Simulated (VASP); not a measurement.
# MnSi4C (P4/mmm) in VASP: notebook

The runs below take MnSi4C through single point, with PBE.

All numbers are computed with VASP 6.6.1; they aren't measurements. Logs are shortened: lines on timing, memory, paths and dates and some standing lists are left out, and cuts for length are marked.

### Step 1. The cell of the first run

The structure is tetragonal, space group P4/mmm (No. 123). The conventional cell has a = 3.836 Å, b = 3.836 Å, c = 5.010 Å, α = 90.00°, β = 90.00°, γ = 90.00°. Within 3.0 Å of Mn (site symmetry 4/mmm) lie 8 Si at 2.29 Å. Si (site symmetry 2mm) has 2 C at 2.29 Å and 2 Mn at 2.29 Å and 6 Si at 2.50 to 2.71 Å within 3.0 Å. C (site symmetry 4/mmm) has 8 Si at 2.29 Å within 3.0 Å.

The cell was generated, and may not be a known phase.

### Step 2. Single point, PBE

INCAR

```
SYSTEM = MnSi4C
ALGO = Normal
EDIFF = 1E-6
ENCUT = 520
GGA = PE
ISIF = 2
ISMEAR = 0
LASPH = .TRUE.
LCHARG = .TRUE.
LELF = .TRUE.
LREAL = .FALSE.
LVHAR = .TRUE.
LWAVE = .FALSE.
NBANDS = 26
NELM = 60
PREC = Accurate
SIGMA = 0.1
```

KPOINTS

```
k-points
0
G
  10 10 8
  0 0 0
```

POSCAR

```
MnSi4C
1.0
    3.8362904073      0.0000000000      0.0000000000
    0.0000000000      3.8362904073      0.0000000000
    0.0000000000      0.0000000000      5.0097755682
Mn Si C
1 4 1
Direct
    0.5000000000      0.5000000000      0.5000000000
    0.0000000000      0.5000000000      0.7506631311
    0.5000000000      0.0000000000      0.7506631311
    0.0000000000      0.5000000000      0.2493368689
    0.5000000000      0.0000000000      0.2493368689
    0.0000000000      0.0000000000      0.0000000000
```

Potentials or basis: VASP PAW PBE potentials, release 64 (Mn_pv, Si, C).

Started as:

```
> cat potpaw_PBE.64/Mn_pv/POTCAR potpaw_PBE.64/Si/POTCAR potpaw_PBE.64/C/POTCAR > POTCAR
> mpirun -np 1 vasp_std > vasp.out
```

OUTCAR:

```text
SYSTEM = MnSi4C
   EDIFF = 1E-6
   ENCUT = 520
   GGA = PE
   ISIF = 2
   ISMEAR = 0
   LASPH = .TRUE.
   LREAL = .FALSE.
   NELM = 60
   PREC = Accurate

 ion  position               nearest neighbor table
   1  0.500  0.500  0.500-   2 2.29   3 2.29   4 2.29   5 2.29   3 2.29   5 2.29   2 2.29   4 2.29

   2  0.000  0.500  0.751-   6 2.29   6 2.29   1 2.29   1 2.29   4 2.50   4 2.51   3 2.71   3 2.71
                             3 2.71   3 2.71
   3  0.500  0.000  0.751-   6 2.29   6 2.29   1 2.29   1 2.29   5 2.50   5 2.51   2 2.71   2 2.71
                             2 2.71   2 2.71
   4  0.000  0.500  0.249-   6 2.29   6 2.29   1 2.29   1 2.29   2 2.50   2 2.51   5 2.71   5 2.71
                             5 2.71   5 2.71
   5  0.500  0.000  0.249-   6 2.29   6 2.29   1 2.29   1 2.29   3 2.50   3 2.51   4 2.71   4 2.71
                             4 2.71   4 2.71
   6  0.000  0.000  0.000-   2 2.29   3 2.29   4 2.29   5 2.29   2 2.29   4 2.29   3 2.29   5 2.29

  LATTYP: Found a simple tetragonal cell.
 ALAT       =     3.8362904073
 C/A-ratio  =     1.3058905965

  Lattice vectors:

 A1 = (   3.8362904073,   0.0000000000,   0.0000000000)
 A2 = (   0.0000000000,   3.8362904073,   0.0000000000)
 A3 = (   0.0000000000,   0.0000000000,   5.0097755682)

Analysis of symmetry for initial positions (statically):
=====================================================================
 Subroutine PRICEL returns:
 Original cell was already a primitive cell.

 Routine SETGRP: Setting up the symmetry group for a
 simple tetragonal supercell.

 Subroutine GETGRP returns: Found 16 space group operations
 (whereof 16 operations were pure point group operations)
 out of a pool of 16 trial point group operations.

The static configuration has the point symmetry D_4h.

Analysis of symmetry for dynamics (positions and initial velocities):
=====================================================================
 Subroutine PRICEL returns:
 Original cell was already a primitive cell.

 Routine SETGRP: Setting up the symmetry group for a
 simple tetragonal supercell.

 Subroutine GETGRP returns: Found 16 space group operations
 (whereof 16 operations were pure point group operations)
 out of a pool of 16 trial point group operations.

The dynamic configuration has the point symmetry D_4h.

 Subroutine INISYM returns: Found 16 space group operations
 (whereof 16 operations are pure point group operations),
 and found     1 'primitive' translations

----------------------------------------------------------------------------------------

                                     Primitive cell

  volume of cell :      73.7295

  direct lattice vectors                    reciprocal lattice vectors
     3.836290407  0.000000000  0.000000000     0.260668483  0.000000000  0.000000000
     0.000000000  3.836290407  0.000000000     0.000000000  0.260668483  0.000000000
     0.000000000  0.000000000  5.009775568     0.000000000  0.000000000  0.199609740

  length of vectors
     3.836290407  3.836290407  5.009775568     0.260668483  0.260668483  0.199609740

  position of ions in fractional coordinates (direct lattice)
     0.500000000  0.500000000  0.500000000
     0.000000000  0.500000000  0.750663131
     0.500000000  0.000000000  0.750663131
     0.000000000  0.500000000  0.249336869
     0.500000000  0.000000000  0.249336869
     0.000000000  0.000000000  0.000000000

  ion indices of the primitive-cell ions
   primitive index   ion index
                 1           1
                 2           2
                 3           3
                 4           4
                 5           5
                 6           6

----------------------------------------------------------------------------------------

 KPOINTS: k-points

Automatic generation of k-mesh.
 Grid dimensions read from file:
 generate k-points for:   10   10    8

 Generating k-lattice:

  Cartesian coordinates                     Fractional coordinates (reciprocal lattice)
     0.026066848  0.000000000  0.000000000     0.100000000  0.000000000  0.000000000
     0.000000000  0.026066848  0.000000000     0.000000000  0.100000000  0.000000000
     0.000000000  0.000000000  0.024951218     0.000000000  0.000000000  0.125000000

  Length of vectors
     0.026066848  0.026066848  0.024951218

  Shift w.r.t. Gamma in fractional coordinates (k-lattice)
     0.000000000  0.000000000  0.000000000

 Subroutine IBZKPT returns following result:
 ===========================================

 Found    105 irreducible k-points:

 Following reciprocal coordinates:
            Coordinates               Weight
  0.000000  0.000000  0.000000      1.000000
  0.100000  0.000000  0.000000      4.000000
  0.200000  0.000000  0.000000      4.000000
  0.300000  0.000000  0.000000      4.000000
  0.400000  0.000000  0.000000      4.000000
  0.500000  0.000000  0.000000      2.000000
[... 16 lines left out ...]
  0.100000  0.000000  0.125000      8.000000
  0.200000  0.000000  0.125000      8.000000
 [... further k-points ...]
   k-points           NKPTS =    105   k-points in BZ     NKDIM =    105   number of bands    NBANDS=     26
   number of dos      NEDOS =    301   number of ions     NIONS =      6
   total plane-waves  NPLWV =  36000
   dimension x,y,z NGX =    30 NGY =   30 NGZ =   40
   dimension x,y,z NGXF=    60 NGYF=   60 NGZF=   80
   ions per type =               1   4   1
   NGX,Y,Z   is equivalent  to a cutoff of  13.00, 13.00, 13.27 a.u.
   NGXF,Y,Z  is equivalent  to a cutoff of  26.00, 26.00, 26.55 a.u.
 SYSTEM =  MnSi4C
   PREC   = accura    normal or accurate (medium, high low for compatibility)
   ISTART =      0    job   : 0-new  1-cont  2-samecut
   ICHARG =      2    charge: 1-file 2-atom 10-const
   ISPIN  =      1    spin polarized calculation?
   LNONCOLLINEAR =      F non collinear calculations
   LSORBIT =      F    spin-orbit coupling
   LASPH  =      T    aspherical Exc in radial PAW
   ENCUT  =  520.0 eV  38.22 Ry    6.18 a.u.   7.13  7.13  9.31*2*pi/ulx,y,z
   NELM   =     60;   NELMIN=  2; NELMDL= -5     # of ELM steps
   EDIFF  = 0.1E-05   stopping-criterion for ELM
   LREAL  =      F    real-space projection
   EDIFFG = 0.1E-04   stopping-criterion for IOM
   NSW    =      0    number of steps for IOM
   IBRION =     -1    ionic relax: 0-MD 1-quasi-New 2-CG
   NFREE  =      0    steps in history (QN), initial steepest desc. (CG)
   ISIF   =      2    stress and relaxation
   ISYM   =      2    0-nonsym 1-usesym 2-fastsym
   POTIM  = 0.5000    time-step for ionic-motion
   TEBEG  =    0.0;   TEEND  =   0.0 temperature during run
   PSTRESS=    0.0 pullay stress
   NELECT =      33.0000    total number of electrons
   NUPDOWN=      -1.0000    fix difference up-down
   EMIN   =  10.00;   EMAX   =-10.00  energy-range for DOS
   EFERMI =   0.00;   METHOD = LEGACY
   ISMEAR =     0;   SIGMA  =   0.10  broadening in eV -4-tet -1-fermi 0-gaus
   EFERMI_NEDOS =   21; number of points for ismear=-14 and -15
   IALGO  =     38    algorithm
   IMIX   =      4    mixing-type and parameters
     AMIX     =   0.40;   BMIX     =  1.00
     AMIX_MAG =   1.60;   BMIX_MAG =  1.00
  volume/ion in A,a.u.               =      12.29        82.93
  Fermi-wavevector in a.u.,A,eV,Ry     =   1.252273  2.366453 21.336494  1.568188
  Thomas-Fermi vector in A             =   2.386181
   LORBIT       =      0    0 simple, 1 ext, 2 COOP (PROOUT), +10 PAW based schemes
   GGA     = PE    functional components
   LHFCALC =     F    Hartree Fock is set to
   AEXX    =    0.0000 exact exchange contribution
   IVDW    =     0    specifies the selected vdW correction
   LEPSILON=     F    determine dielectric tensor
   LRPA    =     F    only Hartree local field effects (RPA)
 non-spin polarized calculation
 Gauss-broadening in eV      SIGMA  =   0.10
  energy-cutoff  :      520.00
  volume of cell :       73.73
 maximum number of plane-waves:      2008
 NGX is ok and might be reduce to    30
   NGX = 15   NGY = 15   NGZ = 19

 number of electron      33.0000012 magnetization

 Free energy of the ion-electron system (eV)
  ---------------------------------------------------
  ext. energy  EPLUGINS =         0.00000000
  ---------------------------------------------------
  free energy    TOTEN  =       -38.26580034 eV

  energy without entropy =      -38.25909826  energy(sigma->0) =      -38.26244930

 E-fermi :   9.6946     XC(G=0): -11.6612

 val. band max:        9.6557532796   @ k =   0.1000   0.1000   0.2500
 cond. band min:       9.7009630776   @ k =   0.1000   0.0000   0.5000
 fundamental gap:      0.0452097980
 Fermi energy:         9.6946255938

 k-point     1 :       0.0000    0.0000    0.0000
  band No.  band energies     occupation
      1     -37.5547      2.00000
      2     -37.4812      2.00000
      3     -37.4812      2.00000
      4      -5.0913      2.00000
      5       0.7582      2.00000
      6       0.8358      2.00000
[... 18 lines left out ...]
     25      15.2918      0.00000
     26      16.8766      0.00000

 k-point     2 :       0.1000    0.0000    0.0000
  band No.  band energies     occupation
      1     -37.5546      2.00000
      2     -37.4817      2.00000
      3     -37.4812      2.00000
      4      -5.0075      2.00000
      5       0.7660      2.00000
      6       0.9134      2.00000
[... 18 lines left out ...]
     25      15.7075      0.00000
     26      17.2996      0.00000

 k-point     3 :       0.2000    0.0000    0.0000
  band No.  band energies     occupation
      1     -37.5544      2.00000
      2     -37.4830      2.00000
      3     -37.4811      2.00000
      4      -4.7619      2.00000
      5       0.5088      2.00000
      6       1.1408      2.00000
[... 18 lines left out ...]
     25      16.6946      0.00000
     26      16.8282      0.00000

 k-point     4 :       0.3000    0.0000    0.0000
  band No.  band energies     occupation
      1     -37.5542      2.00000
      2     -37.4845      2.00000
      3     -37.4810      2.00000
      4      -4.3777      2.00000
      5      -0.3403      2.00000
      6       1.4966      2.00000
[... 18 lines left out ...]
     25      16.0210      0.00000
     26      16.8481      0.00000

 k-point     5 :       0.4000    0.0000    0.0000
  band No.  band energies     occupation
      1     -37.5541      2.00000
      2     -37.4858      2.00000
      3     -37.4810      2.00000
      4      -3.9315      2.00000
      5      -1.1949      2.00000
      6       1.9103      2.00000
[... 18 lines left out ...]
     25      15.6536      0.00000
     26      16.5503      0.00000

 k-point     6 :       0.5000    0.0000    0.0000
  band No.  band energies     occupation
      1     -37.5540      2.00000
      2     -37.4862      2.00000
      3     -37.4809      2.00000
      4      -3.6837      2.00000
      5      -1.5891      2.00000
      6       2.1408      2.00000
[... 427 lines left out ...]
 k-point    21 :       0.5000    0.5000    0.0000
  band No.  band energies     occupation
      1     -37.5534      2.00000
      2     -37.4859      2.00000
      3     -37.4859      2.00000
      4      -2.3214      2.00000
      5      -0.4005      2.00000
      6      -0.4005      2.00000
[... 18 lines left out ...]
     25      18.3724      0.00000
     26      18.3724      0.00000

 k-point    22 :       0.0000    0.0000    0.1250
  band No.  band energies     occupation
      1     -37.5547      2.00000
      2     -37.4812      2.00000
      3     -37.4812      2.00000
      4      -5.0302      2.00000
      5      -0.3003      2.00000
      6       1.9997      2.00000
[... 18 lines left out ...]
     25      15.4857      0.00000
     26      16.1269      0.00000

 k-point    23 :       0.1000    0.0000    0.1250
  band No.  band energies     occupation
      1     -37.5546      2.00000
      2     -37.4817      2.00000
      3     -37.4812      2.00000
      4      -4.9473      2.00000
      5      -0.2306      2.00000
      6       1.9400      2.00000
[... 18 lines left out ...]
     25      15.9481      0.00000
     26      16.2435      0.00000

 k-point    24 :       0.2000    0.0000    0.1250
  band No.  band energies     occupation
      1     -37.5545      2.00000
      2     -37.4830      2.00000
      3     -37.4811      2.00000
      4      -4.7043      2.00000
      5      -0.0816      2.00000
      6       1.2182      2.00000
[... 18 lines left out ...]
     25      16.2218      0.00000
     26      16.6035      0.00000

 [... further k-points ...]
[... 5 lines left out ...]
  --------------------------------------------------------------------------------------
  -------------------------------------------------------------------------------------
  Total       -0.0619217     -0.0619217     -0.0746656      0.0000000      0.0000000      0.0000000
  in kB       -1.3455889     -1.3455889     -1.6225197      0.0000000      0.0000000      0.0000000
  external PRESSURE =      -1.4378992 kB  Pullay stress =       0.0000000 kB

 VOLUME and BASIS-vectors are now :
 -----------------------------------------------------------------------------
  energy-cutoff  :      520.00
  volume of cell :       73.73
      direct lattice vectors                 reciprocal lattice vectors
     3.836290407  0.000000000  0.000000000     0.260668483  0.000000000  0.000000000
     0.000000000  3.836290407  0.000000000     0.000000000  0.260668483  0.000000000
     0.000000000  0.000000000  5.009775568     0.000000000  0.000000000  0.199609740

 POSITION                                       TOTAL-FORCE (eV/Angst)
 -----------------------------------------------------------------------------------
      1.91815      1.91815      2.50489        -0.000000      0.000000      0.000000
      0.00000      1.91815      3.76065        -0.000000     -0.000000      0.011696
      1.91815      0.00000      3.76065         0.000000      0.000000      0.011696
      0.00000      1.91815      1.24912        -0.000000     -0.000000     -0.011696
      1.91815      0.00000      1.24912         0.000000      0.000000     -0.011696
      0.00000      0.00000      0.00000        -0.000000      0.000000      0.000000
 -----------------------------------------------------------------------------------
    total drift:                                0.000000      0.000000      0.000000

  FREE ENERGIE OF THE ION-ELECTRON SYSTEM (eV)
  ---------------------------------------------------
  free  energy   TOTEN  =       -38.2658003359 eV

  energy  without entropy=      -38.2590982567  energy(sigma->0) =      -38.26244930
```

Wall time 4.8 min (1 thread of Intel Xeon 8259CL, shared host); peak memory 0.31 GiB.

What came out:

* Free energy: -38.2658 eV
* Pressure: -0.1 GPa
* Largest force: 0.012 eV/Å
* Band gap on the k mesh: zero (an odd number of electrons rules out a gap without spin polarisation)

Forces on the atoms (eV/Å):
```
Mn   0.000  0.000  0.000
Si   0.000  0.000  0.012
Si   0.000  0.000  0.012
Si   0.000  0.000 -0.012
Si   0.000  0.000 -0.012
C    0.000  0.000  0.000
```

Levels at points of the mesh, in eV from the Fermi level:
| k point | band 12 | band 13 | band 14 | band 15 | band 16 | band 17 | band 18 | band 19 | band 20 | band 21 |
| --- | --- | --- | --- | --- | --- | --- | --- | --- | --- | --- |
| (0.00, 0.00, 0.00) | -2.82 | -2.64 | -0.66 | 0.01 | 0.24 | 0.24 | 0.55 | 1.35 | 2.91 | 2.91 |
| (0.50, 0.00, 0.00) | -2.55 | -2.30 | -1.41 | -1.39 | -0.99 | -0.71 | 2.06 | 2.69 | 3.30 | 3.87 |
| (0.50, 0.50, 0.00) | -4.75 | -3.72 | -2.62 | -1.14 | -0.73 | 1.57 | 1.57 | 2.21 | 2.82 | 4.34 |
| (0.00, 0.00, 0.50) | -2.42 | -2.42 | -1.44 | -1.44 | -1.25 | -0.62 | -0.15 | 2.93 | 4.09 | 4.96 |
| (0.50, 0.00, 0.50) | -2.67 | -2.27 | -1.20 | -1.14 | -0.79 | -0.17 | 2.81 | 2.84 | 3.02 | 3.06 |
| (0.50, 0.50, 0.50) | -2.06 | -2.06 | -1.12 | -0.90 | -0.39 | 2.13 | 2.44 | 2.44 | 3.71 | 4.22 |

Caveat: the run has no spin polarisation. Spin polarisation is off, so any magnetic state and its effect on volume and gap are missing.

(Part 1 of 2 ends here.)

The gap in the log of VASP goes by the Fermi energy; the results here count the filled bands.